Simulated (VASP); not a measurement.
# MoS2 (P6_3/mmc) in VASP: notebook

Runs on MoS2. Level: PBEsol. Tasks: single point.

Everything below comes from runs of VASP 6.6.1. Logs are shortened: lines on timing, memory, paths and dates and some standing lists are left out, and cuts for length are marked.

**1. The cell of the first run**

Symmetry: P6_3/mmc, No. 194, hexagonal system. Conventional cell: a = 3.138 Å, b = 3.138 Å, c = 13.505 Å, α = 90.00°, β = 90.00°, γ = 120.00°. Mo (site symmetry -6m2) has 6 S at 2.47 Å and 6 Mo at 3.14 Å within 3.3 Å. Within 3.4 Å of S (site symmetry 3m) lie 3 Mo at 2.47 Å and 7 S at 3.14 to 3.35 Å.

**2. Single point, PBEsol (19.20 Å³/atom)**

INCAR

```
PREC = Accurate ; ENCUT = 520
EDIFF = 1E-7 ; ISMEAR = 1
SIGMA = 0.164 ; LREAL = F
LASPH = T ; NELM = 60
ALGO = Normal ; ISIF = 2
LWAVE = F ; LCHARG = F
GGA = PS ; NBANDS = 35
```

KPOINTS

```
regular mesh
0
Gamma
  12 12 4
```

POSCAR

```
MoS2
1.0
    3.1382253051      0.0000000000      0.0000000000
   -1.5691126526      2.7177828370      0.0000000000
    0.0000000000      0.0000000000     13.5047249555
Mo S
2 4
Direct
    0.3333333333      0.6666666667      0.2500000000
    0.6666666667      0.3333333333      0.7500000000
    0.3333333333      0.6666666667      0.6259932117
    0.6666666667      0.3333333333      0.1259932117
    0.3333333333      0.6666666667      0.8740067883
    0.6666666667      0.3333333333      0.3740067883
```

Potentials or basis: VASP PAW PBE potentials, release 64 (Mo_sv, S).

Started as:

```
$ cat potpaw_PBE.64/Mo_sv/POTCAR potpaw_PBE.64/S/POTCAR > POTCAR
$ mpirun -np 1 vasp_std > vasp.out
```

OUTCAR:

```text
PREC = Accurate
   ENCUT = 520
   EDIFF = 1E-7
   ISMEAR = 1
   LREAL = F
   LASPH = T
   NELM = 60
   ISIF = 2
   GGA = PS

 ion  position               nearest neighbor table
   1  0.333  0.667  0.250-   4 2.47   6 2.47   4 2.47   6 2.47   4 2.47   6 2.47
   2  0.667  0.333  0.750-   3 2.47   5 2.47   3 2.47   5 2.47   3 2.47   5 2.47
   3  0.333  0.667  0.626-   2 2.47   2 2.47   2 2.47
   4  0.667  0.333  0.126-   1 2.47   1 2.47   1 2.47
   5  0.333  0.667  0.874-   2 2.47   2 2.47   2 2.47
   6  0.667  0.333  0.374-   1 2.47   1 2.47   1 2.47

  LATTYP: Found a hexagonal cell.
 ALAT       =     3.1382253051
 C/A-ratio  =     4.3033000000

  Lattice vectors:

 A1 = (   3.1382253051,   0.0000000000,   0.0000000000)
 A2 = (  -1.5691126526,   2.7177828370,   0.0000000000)
 A3 = (   0.0000000000,   0.0000000000,  13.5047249555)

Analysis of symmetry for initial positions (statically):
=====================================================================
 Subroutine PRICEL returns:
 Original cell was already a primitive cell.

 Routine SETGRP: Setting up the symmetry group for a
 hexagonal supercell.

 Subroutine GETGRP returns: Found 24 space group operations
 (whereof 12 operations were pure point group operations)
 out of a pool of 24 trial point group operations.

The static configuration has the point symmetry D_3d.
 The point group associated with its full space group is D_6h.

Analysis of symmetry for dynamics (positions and initial velocities):
=====================================================================
 Subroutine PRICEL returns:
 Original cell was already a primitive cell.

 Routine SETGRP: Setting up the symmetry group for a
 hexagonal supercell.

 Subroutine GETGRP returns: Found 24 space group operations
 (whereof 12 operations were pure point group operations)
 out of a pool of 24 trial point group operations.

The dynamic configuration has the point symmetry D_3d.
 The point group associated with its full space group is D_6h.

 Subroutine INISYM returns: Found 24 space group operations
 (whereof 12 operations are pure point group operations),
 and found     1 'primitive' translations

----------------------------------------------------------------------------------------

                                     Primitive cell

  volume of cell :     115.1820

  direct lattice vectors                    reciprocal lattice vectors
     3.138225305  0.000000000  0.000000000     0.318651436  0.183973492  0.000000000
    -1.569112653  2.717782837  0.000000000     0.000000000  0.367946985  0.000000000
     0.000000000  0.000000000 13.504724956     0.000000000  0.000000000  0.074048157

  length of vectors
     3.138225305  3.138225305 13.504724956     0.367946985  0.367946985  0.074048157

  position of ions in fractional coordinates (direct lattice)
     0.333333333  0.666666667  0.250000000
     0.666666667  0.333333333  0.750000000
     0.333333333  0.666666667  0.625993212
     0.666666667  0.333333333  0.125993212
     0.333333333  0.666666667  0.874006788
     0.666666667  0.333333333  0.374006788

  ion indices of the primitive-cell ions
   primitive index   ion index
                 1           1
                 2           2
                 3           3
                 4           4
                 5           5
                 6           6

----------------------------------------------------------------------------------------

 KPOINTS: regular mesh

Automatic generation of k-mesh.
 Grid dimensions read from file:
 generate k-points for:   12   12    4

 Generating k-lattice:

  Cartesian coordinates                     Fractional coordinates (reciprocal lattice)
     0.026554286  0.015331124  0.000000000     0.083333333  0.000000000  0.000000000
     0.000000000  0.030662249  0.000000000     0.000000000  0.083333333  0.000000000
     0.000000000  0.000000000  0.018512039     0.000000000  0.000000000  0.250000000

  Length of vectors
     0.030662249  0.030662249  0.018512039

  Shift w.r.t. Gamma in fractional coordinates (k-lattice)
     0.000000000  0.000000000  0.000000000

 Subroutine IBZKPT returns following result:
 ===========================================

 Found     57 irreducible k-points:

 Following reciprocal coordinates:
            Coordinates               Weight
  0.000000  0.000000  0.000000      1.000000
  0.083333  0.000000  0.000000      6.000000
  0.166667  0.000000  0.000000      6.000000
  0.250000  0.000000  0.000000      6.000000
  0.333333  0.000000  0.000000      6.000000
  0.416667  0.000000  0.000000      6.000000
[... 16 lines left out ...]
  0.250000  0.000000  0.250000     12.000000
  0.333333  0.000000  0.250000     12.000000
 [... further k-points ...]
   k-points           NKPTS =     57   k-points in BZ     NKDIM =     57   number of bands    NBANDS=     35
   number of dos      NEDOS =    301   number of ions     NIONS =      6
   total plane-waves  NPLWV =  57600
   dimension x,y,z NGX =    24 NGY =   24 NGZ =  100
   dimension x,y,z NGXF=    48 NGYF=   48 NGZF=  200
   ions per type =               2   4
   NGX,Y,Z   is equivalent  to a cutoff of  12.71, 12.71, 12.31 a.u.
   NGXF,Y,Z  is equivalent  to a cutoff of  25.43, 25.43, 24.62 a.u.
 SYSTEM =  unknown system
   PREC   = accura    normal or accurate (medium, high low for compatibility)
   ISTART =      0    job   : 0-new  1-cont  2-samecut
   ICHARG =      2    charge: 1-file 2-atom 10-const
   ISPIN  =      1    spin polarized calculation?
   LNONCOLLINEAR =      F non collinear calculations
   LSORBIT =      F    spin-orbit coupling
   LASPH  =      T    aspherical Exc in radial PAW
   ENCUT  =  520.0 eV  38.22 Ry    6.18 a.u.   5.84  5.84 25.11*2*pi/ulx,y,z
   NELM   =     60;   NELMIN=  2; NELMDL= -5     # of ELM steps
   EDIFF  = 0.1E-06   stopping-criterion for ELM
   LREAL  =      F    real-space projection
   EDIFFG = 0.1E-05   stopping-criterion for IOM
   NSW    =      0    number of steps for IOM
   IBRION =     -1    ionic relax: 0-MD 1-quasi-New 2-CG
   NFREE  =      0    steps in history (QN), initial steepest desc. (CG)
   ISIF   =      2    stress and relaxation
   ISYM   =      2    0-nonsym 1-usesym 2-fastsym
   POTIM  = 0.5000    time-step for ionic-motion
   TEBEG  =    0.0;   TEEND  =   0.0 temperature during run
   PSTRESS=    0.0 pullay stress
   NELECT =      52.0000    total number of electrons
   NUPDOWN=      -1.0000    fix difference up-down
   EMIN   =  10.00;   EMAX   =-10.00  energy-range for DOS
   EFERMI =   0.00;   METHOD = LEGACY
   ISMEAR =     1;   SIGMA  =   0.16  broadening in eV -4-tet -1-fermi 0-gaus
   EFERMI_NEDOS =   21; number of points for ismear=-14 and -15
   IALGO  =     38    algorithm
   IMIX   =      4    mixing-type and parameters
     AMIX     =   0.40;   BMIX     =  1.00
     AMIX_MAG =   1.60;   BMIX_MAG =  1.00
  volume/ion in A,a.u.               =      19.20       129.55
  Fermi-wavevector in a.u.,A,eV,Ry     =   1.255879  2.373267 21.459539  1.577232
  Thomas-Fermi vector in A             =   2.389614
   LORBIT       =      0    0 simple, 1 ext, 2 COOP (PROOUT), +10 PAW based schemes
   GGA     = PS    functional components
   LHFCALC =     F    Hartree Fock is set to
   AEXX    =    0.0000 exact exchange contribution
   IVDW    =     0    specifies the selected vdW correction
   LEPSILON=     F    determine dielectric tensor
   LRPA    =     F    only Hartree local field effects (RPA)
 non-spin polarized calculation
 Methfessel and Paxton  Order N= 1 SIGMA  =   0.16
  energy-cutoff  :      520.00
  volume of cell :      115.18
 maximum number of plane-waves:      3126
 NGX is ok and might be reduce to    24

 number of electron      51.9999997 magnetization

 Free energy of the ion-electron system (eV)
  ---------------------------------------------------
  ext. energy  EPLUGINS =         0.00000000
  ---------------------------------------------------
  free energy    TOTEN  =       -46.43528049 eV

  energy without entropy =      -46.43881502  energy(sigma->0) =      -46.43645867

 E-fermi :   5.9950     XC(G=0): -10.5684

 val. band max:        5.9917338330   @ k =   0.3333   0.3333   0.0000
 cond. band min:       7.1291640449   @ k =   0.1667   0.1667   0.0000
 fundamental gap:      1.1374302119
 Fermi energy:         5.9949809556

 k-point     1 :       0.0000    0.0000    0.0000
  band No.  band energies     occupation
      1     -54.9004      2.00000
      2     -54.9004      2.00000
      3     -29.0744      2.00000
      4     -29.0744      2.00000
      5     -28.7932      2.00000
      6     -28.7932      2.00000
[... 27 lines left out ...]
     34       8.7441     -0.00000
     35      12.0108      0.00000

 k-point     2 :       0.0833    0.0000    0.0000
  band No.  band energies     occupation
      1     -54.8975      2.00000
      2     -54.8975      2.00000
      3     -29.0691      2.00000
      4     -29.0691      2.00000
      5     -28.8211      2.00000
      6     -28.8211      2.00000
[... 27 lines left out ...]
     34       8.8701     -0.00000
     35      12.4471      0.00000

 k-point     3 :       0.1667    0.0000    0.0000
  band No.  band energies     occupation
      1     -54.8896      2.00000
      2     -54.8896      2.00000
      3     -29.0548      2.00000
      4     -29.0547      2.00000
      5     -28.8968      2.00000
      6     -28.8967      2.00000
[... 27 lines left out ...]
     34       9.2247     -0.00000
     35      13.0951      0.00000

 k-point     4 :       0.2500    0.0000    0.0000
  band No.  band energies     occupation
      1     -54.8787      2.00000
      2     -54.8787      2.00000
      3     -29.0351      2.00000
      4     -29.0350      2.00000
      5     -28.9988      2.00000
      6     -28.9987      2.00000
[... 27 lines left out ...]
     34       9.5648      0.00000
     35      13.2743      0.00000

 k-point     5 :       0.3333    0.0000    0.0000
  band No.  band energies     occupation
      1     -54.8678      2.00000
      2     -54.8678      2.00000
      3     -29.0992      2.00000
      4     -29.0992      2.00000
      5     -29.0153      2.00000
      6     -29.0153      2.00000
[... 638 lines left out ...]
 k-point    22 :       0.1667    0.0000    0.2500
  band No.  band energies     occupation
      1     -54.8896      2.00000
      2     -54.8896      2.00000
      3     -29.0548      2.00000
      4     -29.0548      2.00000
      5     -28.8967      2.00000
      6     -28.8967      2.00000
[... 27 lines left out ...]
     34       9.2150     -0.00000
     35      13.1832      0.00000

 k-point    23 :       0.2500    0.0000    0.2500
  band No.  band energies     occupation
      1     -54.8787      2.00000
      2     -54.8787      2.00000
      3     -29.0351      2.00000
      4     -29.0351      2.00000
      5     -28.9987      2.00000
      6     -28.9987      2.00000
[... 27 lines left out ...]
     34       9.5483      0.00000
     35      13.3240      0.00000

 k-point    24 :       0.3333    0.0000    0.2500
  band No.  band energies     occupation
      1     -54.8678      2.00000
      2     -54.8678      2.00000
      3     -29.0992      2.00000
      4     -29.0992      2.00000
      5     -29.0153      2.00000
      6     -29.0153      2.00000
[... 27 lines left out ...]
     34       9.7697      0.00000
     35      12.9663      0.00000

 [... further k-points ...]

------------------------ aborting loop because EDIFF is reached ----------------------------------------

  FORCE on cell =-STRESS in cart. coord.  units (eV):
  Direction    XX          YY          ZZ          XY          YZ          ZX
  --------------------------------------------------------------------------------------
  -------------------------------------------------------------------------------------
  Total       -3.8717279     -3.8717279    -13.0487900      0.0000000      0.0000000      0.0000000
  in kB      -53.8555906    -53.8555906   -181.5081835      0.0000000      0.0000000      0.0000000
  external PRESSURE =     -96.4064549 kB  Pullay stress =       0.0000000 kB

 VOLUME and BASIS-vectors are now :
 -----------------------------------------------------------------------------
  energy-cutoff  :      520.00
  volume of cell :      115.18
      direct lattice vectors                 reciprocal lattice vectors
     3.138225305  0.000000000  0.000000000     0.318651436  0.183973492  0.000000000
    -1.569112653  2.717782837  0.000000000     0.000000000  0.367946985  0.000000000
     0.000000000  0.000000000 13.504724956     0.000000000  0.000000000  0.074048157

 POSITION                                       TOTAL-FORCE (eV/Angst)
 -----------------------------------------------------------------------------------
     -0.00000      1.81186      3.37618        -0.000000     -0.000000      0.000000
      1.56911      0.90593     10.12854         0.000000      0.000000      0.000000
     -0.00000      1.81186      8.45387         0.000000      0.000000      1.880980
      1.56911      0.90593      1.70150         0.000000     -0.000000      1.880980
     -0.00000      1.81186     11.80322         0.000000      0.000000     -1.880980
      1.56911      0.90593      5.05086         0.000000      0.000000     -1.880980
 -----------------------------------------------------------------------------------
    total drift:                               -0.000000      0.000000     -0.000000

  FREE ENERGIE OF THE ION-ELECTRON SYSTEM (eV)
  ---------------------------------------------------
  free  energy   TOTEN  =       -46.4352804889 eV

  energy  without entropy=      -46.4388150192  energy(sigma->0) =      -46.43645867
```

Run time: 8.6 min. Hardware: 1 thread of Intel Xeon 8259CL, shared host; peak memory 0.34 GiB.

What came out:

| Property | Result |
| --- | --- |
| Free energy | -46.4353 eV |
| Pressure | -9.6 GPa |
| Largest force | 1.881 eV/Å |
| Band gap on the k mesh | 1.14 eV (least direct gap 1.93 eV) |

Forces in eV/Å, atoms in the order of the input:
```
Mo   0.000  0.000  0.000
Mo   0.000  0.000  0.000
S    0.000  0.000  1.881
S    0.000  0.000  1.881
S    0.000  0.000 -1.881
S    0.000  0.000 -1.881
```

Caveat: the stress differs along the axes, from -18 to -5 GPa; the PAW data sets were made with another functional, which shifts forces and pressure a little; this functional lacks dispersion, which binds layers or chains, so the pressure and a relaxed spacing across them are unreliable.

[end of part 1 of 2]

The gap in the log of VASP goes by the Fermi energy; the results here count the filled bands.